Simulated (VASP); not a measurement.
The system is CsRe3.

```
CELL_PARAMETERS angstrom
4.86345 0.00000 0.00000
0.00000 4.86345 0.00000
0.00000 0.00000 3.01297
ATOMIC_POSITIONS crystal
Cs 0.00000 0.00000 0.00000
Re 0.00000 0.50000 0.50000
Re 0.50000 0.00000 0.50000
Re 0.50000 0.50000 0.00000
```

| Item | Value |
| --- | --- |
| Program | VASP 6.6.1 |
| Task | relaxation of cell and atoms |
| Functional | PBE |
| Potentials or basis | VASP PAW PBE potentials, release 64 (Cs_sv, Re) |
| Cutoff | 600 eV |
| k mesh | 4 × 4 × 6 |
| Occupations | gaussian, width 0.1 eV |
| Spin | no spin polarisation |

At the start: pressure 1.7 GPa; volume 17.82 Å³/atom.

Task: How do energy, volume and symmetry change on relaxing?

Result: Over 7 steps the energy falls by 3.2 meV/atom and the volume is 18.05 Å³/atom (+1.3 %); space group P4/mmm (No. 123, to 0.1 Å) before and after.

Step by step:
```csv
step,energy change (eV),largest force (eV/Å),pressure (GPa),volume (Å³)
1,0.0000,0.0000,1.67,71.27
2,0.0052,0.0000,-3.02,73.20
3,-0.0046,0.0000,-0.30,72.04
4,-0.0088,0.0000,-0.26,72.09
5,-0.0098,0.0000,0.06,72.23
6,-0.0125,0.0000,-0.16,72.16
7,-0.0128,0.0000,-0.09,72.19
```

Final structure:
```
CELL_PARAMETERS angstrom
4.93334 0.00000 0.00000
0.00000 4.93334 0.00000
0.00000 0.00000 2.96601
ATOMIC_POSITIONS crystal
Cs 0.00000 0.00000 0.00000
Re 0.00000 0.50000 0.50000
Re 0.50000 0.00000 0.50000
Re 0.50000 0.50000 0.00000
```

Run time: the PBE cell relaxation behind this (4 atoms in its input) needed 8.3 min of wall time on one MPI rank of Intel Xeon 8259CL. Command: `mpirun -np 1 vasp_std > vasp.out`. The host was shared with other jobs, which can slow a run.
